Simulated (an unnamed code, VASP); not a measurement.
**InSe: VASP beside the unnamed code**

Contents of INCAR:

```
SYSTEM = InSe
PREC     = Accurate       ! precision mode
ENCUT    = 520            ! plane-wave cutoff, eV
EDIFF    = 1E-7           ! SCF threshold, eV
ISMEAR   = 0              ! smearing method
SIGMA    = 0.05           ! smearing width, eV
LREAL    = .False.        ! projectors in reciprocal space
LASPH    = .True.         ! aspherical terms in the spheres
NELM     = 80             ! most SCF steps
ALGO     = Normal         ! electronic algorithm
ISIF     = 2              ! what is computed and relaxed
LWAVE    = .False.        ! write WAVECAR
LCHARG   = .False.        ! write CHGCAR
LDIPOL   = .True.       
IDIPOL   = 3            
DIPOL    = 0.5 0.5 0.405
GGA      = PE             ! functional
IVDW     = 12             ! dispersion correction
NBANDS   = 48             ! bands
```

KPOINTS

```
Automatic mesh
0
Gamma
  9 9 1
  0 0 0
```

The input POSCAR:

```
InSe
1.0
    4.0266103640      0.0000000000      0.0000000000
   -2.0133051820      3.4871468663      0.0000000000
    0.0000000000      0.0000000000     28.2707108021
Se In
4 4
Direct
    0.0000000000      0.0000000000      0.1591753399
    0.0000000000      0.0000000000      0.3496677346
    0.3333333333      0.6666666667      0.4596755806
    0.3333333333      0.6666666667      0.6501679753
    0.6666666667      0.3333333333      0.2049979895
    0.6666666667      0.3333333333      0.3038451603
    1.0000000000      1.0000000000      0.5054982302
    1.0000000000      1.0000000000      0.6043454010
```

Input for the unnamed code:

```yaml
crystal:
  lattice:
    - [4.026610364, 0.0, 0.0]
    - [-2.013305182, 3.4871468663, 0.0]
    - [0.0, 0.0, 28.2707108021]
  atoms:
    - { symbol: Se, position: [0.0, 0.0, 0.1591753399] }
    - { symbol: In, position: [0.6666666667, 0.3333333333, 0.2049979895] }
    - { symbol: In, position: [0.6666666667, 0.3333333333, 0.3038451603] }
    - { symbol: Se, position: [0.0, 0.0, 0.3496677346] }
    - { symbol: Se, position: [0.3333333333, 0.6666666667, 0.4596755806] }
    - { symbol: In, position: [1.0, 1.0, 0.5054982302] }
    - { symbol: In, position: [1.0, 1.0, 0.604345401] }
    - { symbol: Se, position: [0.3333333333, 0.6666666667, 0.6501679753] }
basis:
  ecutwfc: 420
kpoints:
  mp_grid: { grid: [9, 9, 1] }
hamiltonian:
  xc: pbe
  pseudopotentials: { kind: paw, paw: { folder: soft_1 } }
  dispersion: d3bj
scf:
  occupations: { method: gaussian, width: 0.05 }
output:
  forces: true
  eigenvalues: true
efield:
  axis: 3
  dipole_correction: true
  ramp_width: 0.04
```

Alike in both runs: task single point; functional PBE; dispersion D3(BJ); k mesh 9 × 9 × 1; occupations gaussian, width 0.05 eV; no spin polarisation.

|  | VASP | unnamed code |
| --- | --- | --- |
| version | VASP 6.6.1 | unnamed code |
| potentials or method | VASP PAW PBE potentials, release 64 (Se, In_d) | scalar-relativistic, plane waves, PAW |
| plane-wave cutoff (eV) | 520 | 420 |
| valence electrons in the cell | 76 | 116 |

```csv
,VASP,unnamed code,unnamed code less VASP
gap on the k mesh at the Fermi level (eV),1.10,1.11,+0.011
least direct gap on the mesh (eV),1.16,1.17,+0.010
rms of the force components (eV/Å),0.011,0.012,+0.0004
```

VASP's potentials hold 76 valence electrons a cell and the unnamed code's 116, so a difference there can come from the potentials and not from the codes.

Cost of the runs:

|  | VASP | unnamed code |
| --- | --- | --- |
| wall time | not given | 40 s |
| run on | 1 core | 1 thread |
| processor | Intel Xeon Platinum 8259CL (Skylake/Cascade Lake) | Arm Neoverse V2 |
| launch command | `mpirun -np 1 vasp_std > vasp.out` | `dft run input.yaml --threads 1 --pin off --max-ram 3072MiB --backend cpu --events-out ev --progress --plain --runs-dir out` |

Each time is that of a single run on a host shared with other jobs, which can slow it. A run may also have computed things that aren't shown. The unnamed code was a development build. These times show the scale of the cost.
